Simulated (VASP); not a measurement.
A run of VASP 6.6.1 is set up as follows.

Contents of INCAR:

```
SYSTEM = CdS
  ALGO = Normal
  EDIFF = 1E-6
  ENCUT = 400
  GGA = PS
  GGA_COMPAT = .FALSE.
  ISIF = 2
  ISMEAR = -1
  IVDW = 13
  LASPH = .TRUE.
  LCHARG = .FALSE.
  LREAL = .FALSE.
  LWAVE = .FALSE.
  NBANDS = 16
  NELM = 120
  PREC = Accurate
  SIGMA = 0.05
```

Contents of KPOINTS:

```
k-points
0
G
  6 6 6
  0 0 0
```

The input POSCAR:

```
CdS
1.0
    0.0000000000      2.5558853213      2.5558853213
    2.5558853213      0.0000000000      2.5558853213
    2.5558853213      2.5558853213      0.0000000000
Cd S
1 1
Direct
    0.0012222771     -0.0040717789      0.0010469953
    0.5039954216      0.5117391180      0.4855740160
```

Potentials or basis: VASP PAW PBE potentials, release 64 (Cd, S).

Launch:

```bash
$ cat potpaw_PBE.64/Cd/POTCAR potpaw_PBE.64/S/POTCAR > POTCAR
$ mpirun -np 1 vasp_std > vasp.out
```

Problem. What does it give for the largest force?

Solution. 0.317 eV/Å.

Problem. Estimate the dispersion energy per atom.

Solution. -0.267 eV.

Stress tensor (GPa, compression positive):
```
18.17  0.00  0.00
 0.00 18.42  0.09
 0.00  0.09 18.71
```

Caveat: the PAW data sets were made with another functional, which shifts forces and pressure a little; pairwise dispersion overbinds metals, which lowers pressure and volume.

Time and hardware: the PBEsol+D4 single point behind this (2 atoms in its input) took 25 s on one MPI rank of Intel Xeon 6975P-C. The host was shared, so the time is rough.
